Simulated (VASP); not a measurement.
# Sn2GeO3 (Pmn2_1) in VASP: a series of runs

The runs below take Sn2GeO3 through single point, with PBE.

Everything below comes from runs of VASP 6.6.1. Logs are shortened: lines on timing, memory, paths and dates and some standing lists are left out, and cuts for length are marked.

### 1 The cell of the first run

It takes space group Pmn2_1 (No. 31, orthorhombic). Conventional cell: a = 3.532 Å, b = 14.871 Å, c = 4.134 Å, α = 90.00°, β = 90.00°, γ = 90.00°. Within 2.9 Å of Sn (site symmetry m) lie 4 O at 2.20 to 2.31 Å. Sn (site symmetry m) has 4 O at 2.18 to 2.41 Å within 2.9 Å. Within 2.6 Å of Ge (site symmetry m) lie 4 O at 1.94 to 2.58 Å. O (site symmetry m) has 2 Ge at 1.94 to 2.58 Å and 2 Sn at 2.18 Å and 4 O at 2.66 to 2.80 Å within 2.8 Å. Within 2.9 Å of O (site symmetry m) lie 4 Sn at 2.20 to 2.31 Å and 4 O at 2.74 Å. O (site symmetry m) has 2 Ge at 2.09 Å and 2 Sn at 2.24 to 2.41 Å and 4 O at 2.66 to 2.80 Å within 2.8 Å.

### 2 Single point, PBE

INCAR reads:

```
SYSTEM = Sn2GeO3
PREC = Accurate
ENCUT = 520
EDIFF = 1E-7
ISMEAR = 0
SIGMA = 0.1
LREAL = .FALSE.
LASPH = .TRUE.
NELM = 80
ALGO = Normal
ISIF = 2
LWAVE = .FALSE.
LCHARG = .TRUE.
GGA = PE
LELF = .TRUE.
LVHAR = .TRUE.
NBANDS = 72
```

KPOINTS reads:

```
regular mesh
0
G
  6 2 4
  0 0 0
```

POSCAR reads:

```
Sn2GeO3
1.0
    3.5324191000      0.0000000000      0.0000000000
    0.0000000000     14.8705673000      0.0000000000
    0.0000000000      0.0000000000      4.1342171000
Sn Ge O
4 2 6
Direct
    0.0000000000      0.9215270000      0.4770270000
    0.0000000000      0.5937050000      0.5183550000
    0.5000000000      0.0784730000      0.9770270000
    0.5000000000      0.4062950000      0.0183550000
    0.0000000000      0.2608220000      0.5582310000
    0.5000000000      0.7391780000      0.0582310000
    0.0000000000      0.3212450000      0.9728800000
    0.0000000000      0.9900160000      0.9782200000
    0.0000000000      0.6656470000      0.9952740000
    0.5000000000      0.3343530000      0.4952740000
    0.5000000000      0.0099840000      0.4782200000
    0.5000000000      0.6787550000      0.4728800000
```

Potentials or basis: VASP PAW PBE potentials, release 64 (Sn_d, Ge_d, O).

On the command line:

```bash
$ cat potpaw_PBE.64/Sn_d/POTCAR potpaw_PBE.64/Ge_d/POTCAR potpaw_PBE.64/O/POTCAR > POTCAR
$ mpirun -np 1 vasp_std > vasp.out
```

OUTCAR:

```text
SYSTEM = Sn2GeO3
   PREC = Accurate
   ENCUT = 520
   EDIFF = 1E-7
   ISMEAR = 0
   LREAL = .FALSE.
   LASPH = .TRUE.
   NELM = 80
   ISIF = 2
   GGA = PE

 ion  position               nearest neighbor table
   1  0.000  0.922  0.477-  11 2.20  11 2.20   8 2.30   8 2.31   3 3.58   3 3.58   3 3.58   3 3.58

   2  0.000  0.594  0.518-  12 2.18  12 2.18   9 2.24   9 2.41
   3  0.500  0.078  0.977-   8 2.20   8 2.20  11 2.30  11 2.31   1 3.58   1 3.58   1 3.58   1 3.58

   4  0.500  0.406  0.018-   7 2.18   7 2.18  10 2.24  10 2.41
   5  0.000  0.261  0.558-   7 1.94  10 2.09  10 2.09
   6  0.500  0.739  0.058-  12 1.94   9 2.09   9 2.09
   7  0.000  0.321  0.973-   5 1.94   4 2.18   4 2.18
   8  0.000  0.990  0.978-   3 2.20   3 2.20   1 2.30   1 2.31
   9  0.000  0.666  0.995-   6 2.09   6 2.09   2 2.24   2 2.41
  10  0.500  0.334  0.495-   5 2.09   5 2.09   4 2.24   4 2.41
  11  0.500  0.010  0.478-   1 2.20   1 2.20   3 2.30   3 2.31
  12  0.500  0.679  0.473-   6 1.94   2 2.18   2 2.18

  LATTYP: Found a simple orthorhombic cell.
 ALAT       =     3.5324191000
 B/A-ratio  =     1.1703642696
 C/A-ratio  =     4.2097403731

  Lattice vectors:

 A1 = (  -3.5324191000,   0.0000000000,   0.0000000000)
 A2 = (   0.0000000000,   0.0000000000,   4.1342171000)
 A3 = (   0.0000000000,  14.8705673000,   0.0000000000)

Analysis of symmetry for initial positions (statically):
=====================================================================
 Subroutine PRICEL returns:
 Original cell was already a primitive cell.

 Routine SETGRP: Setting up the symmetry group for a
 simple orthorhombic supercell.

 Subroutine GETGRP returns: Found  4 space group operations
 (whereof  2 operations were pure point group operations)
 out of a pool of  8 trial point group operations.

The static configuration has the point symmetry C_1h.
 The point group associated with its full space group is C_2v.

Analysis of symmetry for dynamics (positions and initial velocities):
=====================================================================
 Subroutine PRICEL returns:
 Original cell was already a primitive cell.

 Routine SETGRP: Setting up the symmetry group for a
 simple orthorhombic supercell.

 Subroutine GETGRP returns: Found  4 space group operations
 (whereof  2 operations were pure point group operations)
[... 131 lines left out ...]
   TEBEG  =    0.0;   TEEND  =   0.0 temperature during run
   PSTRESS=    0.0 pullay stress
   NELECT =     120.0000    total number of electrons
   NUPDOWN=      -1.0000    fix difference up-down
   EMIN   =  10.00;   EMAX   =-10.00  energy-range for DOS
   EFERMI =   0.00;   METHOD = LEGACY
   ISMEAR =     0;   SIGMA  =   0.10  broadening in eV -4-tet -1-fermi 0-gaus
   EFERMI_NEDOS =   21; number of points for ismear=-14 and -15
   IALGO  =     38    algorithm
   IMIX   =      4    mixing-type and parameters
     AMIX     =   0.40;   BMIX     =  1.00
     AMIX_MAG =   1.60;   BMIX_MAG =  1.00
  volume/ion in A,a.u.               =      18.10       122.13
  Fermi-wavevector in a.u.,A,eV,Ry     =   1.343397  2.538651 24.554629  1.804714
  Thomas-Fermi vector in A             =   2.471474
   LORBIT       =      0    0 simple, 1 ext, 2 COOP (PROOUT), +10 PAW based schemes
   GGA     = PE    functional components
   LHFCALC =     F    Hartree Fock is set to
   AEXX    =    0.0000 exact exchange contribution
   IVDW    =     0    specifies the selected vdW correction
   LEPSILON=     F    determine dielectric tensor
   LRPA    =     F    only Hartree local field effects (RPA)
 non-spin polarized calculation
 Gauss-broadening in eV      SIGMA  =   0.10
  energy-cutoff  :      520.00
  volume of cell :      217.17
 maximum number of plane-waves:      5896
 NGX is ok and might be reduce to    28
   NGX = 13   NGY = 55   NGZ = 15

 number of electron     120.0000005 magnetization

 Free energy of the ion-electron system (eV)
  ---------------------------------------------------
  ext. energy  EPLUGINS =         0.00000000
  ---------------------------------------------------
  free energy    TOTEN  =       -68.54271740 eV

  energy without entropy =      -68.54271740  energy(sigma->0) =      -68.54271740

 E-fermi :   5.6789     XC(G=0):  -9.8226

 val. band max:        5.2234252626   @ k =   0.1667   0.0000   0.0000
 cond. band min:       6.1661602293   @ k =   0.5000   0.0000   0.5000
 fundamental gap:      0.9427349667
 Fermi energy:         5.6788880654

 k-point     1 :       0.0000    0.0000    0.0000
  band No.  band energies     occupation
      1     -19.3461      2.00000
      2     -19.3461      2.00000
      3     -19.3053      2.00000
      4     -19.3053      2.00000
      5     -19.2909      2.00000
      6     -19.2909      2.00000
[... 1789 lines left out ...]
     71      10.5143      0.00000
     72      10.5143      0.00000

------------------------ aborting loop because EDIFF is reached ----------------------------------------

  FORCE on cell =-STRESS in cart. coord.  units (eV):
  Direction    XX          YY          ZZ          XY          YZ          ZX
  --------------------------------------------------------------------------------------
  -------------------------------------------------------------------------------------
  Total        0.2613897      0.3180999      0.2545631      0.0000000      0.0000000      0.0000000
  in kB        1.9284394      2.3468268      1.8780750      0.0000000      0.0000000      0.0000000
  external PRESSURE =       2.0511138 kB  Pullay stress =       0.0000000 kB

 VOLUME and BASIS-vectors are now :
 -----------------------------------------------------------------------------
  energy-cutoff  :      520.00
  volume of cell :      217.17
      direct lattice vectors                 reciprocal lattice vectors
     3.532419100  0.000000000  0.000000000     0.283092117  0.000000000  0.000000000
     0.000000000 14.870567300  0.000000000     0.000000000  0.067246930  0.000000000
     0.000000000  0.000000000  4.134217100     0.000000000  0.000000000  0.241883766

 POSITION                                       TOTAL-FORCE (eV/Angst)
 -----------------------------------------------------------------------------------
      0.00000     13.70363      1.97213         0.000000     -0.081338     -0.000168
      0.00000      8.82873      2.14299         0.000000     -0.084211      0.000197
      1.76621      1.16694      4.03924         0.000000      0.081338     -0.000168
      1.76621      6.04184      0.07588         0.000000      0.084211      0.000197
      0.00000      3.87857      2.30785         0.000000     -0.066633     -0.022791
      1.76621     10.99200      0.24074         0.000000      0.066633     -0.022791
      0.00000      4.77710      4.02210         0.000000     -0.018009      0.010636
      0.00000     14.72210      4.04417         0.000000     -0.017006     -0.001216
      0.00000      9.89855      4.11468         0.000000     -0.003796      0.013341
      1.76621      4.97202      2.04757         0.000000      0.003796      0.013341
      1.76621      0.14847      1.97707         0.000000      0.017006     -0.001216
      1.76621     10.09347      1.95499         0.000000      0.018009      0.010636
 -----------------------------------------------------------------------------------
    total drift:                                0.000000      0.000000      0.002025

  FREE ENERGIE OF THE ION-ELECTRON SYSTEM (eV)
  ---------------------------------------------------
  free  energy   TOTEN  =       -68.5427174026 eV

  energy  without entropy=      -68.5427174026  energy(sigma->0) =      -68.54271740
```

OSZICAR:

```text
N       E                     dE             d eps       ncg     rms          rms(c)
DAV:   1     0.176711462275E+04    0.17671E+04   -0.54684E+04  4304   0.316E+03
DAV:   2     0.384345249427E+03   -0.13828E+04   -0.13164E+04  3472   0.102E+03
DAV:   3    -0.254643730366E+02   -0.40981E+03   -0.39471E+03  3752   0.308E+02
DAV:   4    -0.772962354170E+02   -0.51832E+02   -0.51016E+02  4080   0.117E+02
DAV:   5    -0.793390973606E+02   -0.20429E+01   -0.20340E+01  3920   0.242E+01    0.196E+01
DAV:   6    -0.683618286303E+02    0.10977E+02   -0.53278E+01  5232   0.545E+01    0.781E+00
DAV:   7    -0.686156863093E+02   -0.25386E+00   -0.75608E+00  3808   0.105E+01    0.466E+00
DAV:   8    -0.685812947652E+02    0.34392E-01   -0.14683E+00  5168   0.583E+00    0.169E+00
DAV:   9    -0.685395224082E+02    0.41772E-01   -0.32842E-01  5328   0.380E+00    0.490E-01
DAV:  10    -0.685429718447E+02   -0.34494E-02   -0.46232E-02  4312   0.138E+00    0.275E-01
DAV:  11    -0.685431782643E+02   -0.20642E-03   -0.53658E-03  4176   0.421E-01    0.209E-01
DAV:  12    -0.685426785353E+02    0.49973E-03   -0.42624E-03  5296   0.290E-01    0.407E-02
DAV:  13    -0.685427102578E+02   -0.31723E-04   -0.44508E-04  4048   0.103E-01    0.383E-02
DAV:  14    -0.685427399841E+02   -0.29726E-04   -0.15206E-04  4464   0.495E-02    0.411E-02
DAV:  15    -0.685427163308E+02    0.23653E-04   -0.90845E-05  4848   0.614E-02    0.915E-03
DAV:  16    -0.685427175706E+02   -0.12398E-05   -0.11913E-05  3800   0.136E-02    0.401E-03
DAV:  17    -0.685427173212E+02    0.24941E-06   -0.84625E-07  3816   0.575E-03    0.282E-03
DAV:  18    -0.685427174026E+02   -0.81447E-07   -0.37379E-07  3152   0.286E-03
   1 F= -.68542717E+02 E0= -.68542717E+02  d E =-.241580E-11
```

stdout:

```text
POSCAR found type information on POSCAR SnGeO
 POSCAR found :  3 types and      12 ions
 scaLAPACK will be used
 LDA part: xc-table for (Slater+PW92), standard interpolation
 POSCAR, INCAR and KPOINTS ok, starting setup
 FFT: planning ... GRIDC
 FFT: planning ... GRID_SOFT
 FFT: planning ... GRID
 WAVECAR not read
 entering main loop
```

Wall time 10 min (1 thread of Intel Xeon 8481C, shared host); peak memory 0.47 GiB.

What came out:

```
Free energy            : -68.5427 eV
Pressure               : 0.2 GPa
Largest force          : 0.084 eV/Å
Band gap on the k mesh : 0.94 eV (least direct gap 1.74 eV)
```

Forces on the atoms (eV/Å):
```
Sn   0.000 -0.081  0.000
Sn   0.000 -0.084  0.000
Sn   0.000  0.081  0.000
Sn   0.000  0.084  0.000
Ge   0.000 -0.067 -0.023
Ge   0.000  0.067 -0.023
O    0.000 -0.018  0.011
O    0.000 -0.017 -0.001
O    0.000 -0.004  0.013
O    0.000  0.004  0.013
O    0.000  0.017 -0.001
O    0.000  0.018  0.011
```

Caveat: spin-orbit coupling is left out, which moves the levels of the heavy elements. A k mesh can miss the band edges.

### 3 Single point, PBE

INCAR reads:

```
PREC = Accurate
ENCUT = 520
EDIFF = 1E-6
ISMEAR = 0
SIGMA = 0.02
LREAL = False
LASPH = True
NELM = 80
ALGO = Normal
ISIF = 2
LWAVE = False
LCHARG = True
GGA = PE
LELF = True
LVHAR = True
NBANDS = 72
```

KPOINTS reads:

```
Automatic mesh
0
Gamma
  8 2 8
```

POSCAR is that of step 2.

Potentials or basis: VASP PAW PBE potentials, release 64 (Sn_d, Ge_d, O).

On the command line:

```bash
$ cat potpaw_PBE.64/Sn_d/POTCAR potpaw_PBE.64/Ge_d/POTCAR potpaw_PBE.64/O/POTCAR > POTCAR
$ mpirun -np 1 vasp_std > vasp.out
```

Wall time 21 min (1 thread of Intel Xeon 8481C, shared host); peak memory 0.7 GiB.

It converged, with:

```yaml
Free_energy: -68.5474 eV
Pressure: 0.2 GPa
Largest_force: 0.083 eV/Å
Band_gap_on_the_k_mesh: 0.96 eV (least direct gap 1.74 eV)
```

Forces in eV/Å, atoms in the order of the input:
```
Sn   0.000 -0.083  0.000
Sn   0.000 -0.081 -0.001
Sn   0.000  0.083  0.000
Sn   0.000  0.081 -0.001
Ge   0.000 -0.067 -0.027
Ge   0.000  0.067 -0.027
O    0.000 -0.023  0.013
O    0.000 -0.022 -0.001
O    0.000 -0.009  0.015
O    0.000  0.009  0.015
O    0.000  0.022 -0.001
O    0.000  0.023  0.013
```

Levels at points of the mesh, in eV from the valence-band top:
```
           k point  band 56  band 57  band 58  band 59  band 60  band 61  band 62  band 63  band 64  band 65
(0.00, 0.00, 0.00)    -2.39    -2.36    -1.05    -0.81    -0.20     1.54     1.83     2.50     2.98     3.27
(0.50, 0.00, 0.00)    -1.86    -1.46    -1.46    -1.27    -1.27     2.43     2.43     2.69     2.69     3.36
(0.00, 0.50, 0.00)    -2.41    -2.22    -1.55    -0.44    -0.26     1.66     1.77     2.41     2.88     3.61
(0.50, 0.50, 0.00)    -1.76    -1.60    -1.60    -1.22    -1.22     2.42     2.42     2.70     2.70     3.37
(0.00, 0.00, 0.50)    -2.38    -1.68    -1.68    -1.34    -1.34     2.51     2.51     2.89     2.89     3.70
(0.50, 0.00, 0.50)    -2.06    -1.76    -1.76    -1.34    -1.34     0.96     0.96     1.96     1.96     2.41
(0.00, 0.50, 0.50)    -2.29    -1.85    -1.85    -1.24    -1.24     2.42     2.42     3.07     3.07     3.58
(0.50, 0.50, 0.50)    -2.07    -1.73    -1.73    -1.38    -1.38     1.18     1.18     1.40     1.40     3.03
```

Caveat: spin-orbit coupling is left out, which moves the levels of the heavy elements. A k mesh can miss the band edges.
